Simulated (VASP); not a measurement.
A run of VASP 6.6.1:

File INCAR:

```
PREC = Accurate
ENCUT = 600
EDIFF = 1E-6
ISMEAR = 0
SIGMA = 0.05
LREAL = False
LASPH = True
NELM = 120
ALGO = Normal
ISIF = 2
LWAVE = False
LCHARG = False
GGA = PE
NBANDS = 26
GGA_COMPAT = False
```

File KPOINTS:

```
regular mesh
0
Gamma
  9 9 6
```

Contents of POSCAR:

```
ZnO
1.0
    3.2797238684      0.0000000000      0.0000000000
   -1.6398619342      2.8403241874      0.0000000000
    0.0000000000      0.0000000000      4.9232150836
Zn O
2 2
Direct
    0.3333333333      0.6666666667     -0.0045739518
    0.6666666667      0.3333333333      0.4954260482
    0.3333333333      0.6666666667      0.4053644294
    0.6666666667      0.3333333333      0.9053644294
```

Potentials or basis: VASP PAW PBE potentials, release 64 (Zn, O).

Command:

```sh
$ cat potpaw_PBE.64/Zn/POTCAR potpaw_PBE.64/O/POTCAR > POTCAR
$ mpirun -np 1 vasp_std > vasp.out
```

Hardware: 1 thread of Intel Xeon 8481C (shared host).

Problem. How long does it take, and how much memory?

Solution. Wall time 98 s on 1 thread of Intel Xeon 8481C (shared host), peak memory 0.2 GiB. Counts: scf iterations 15, k points 48.
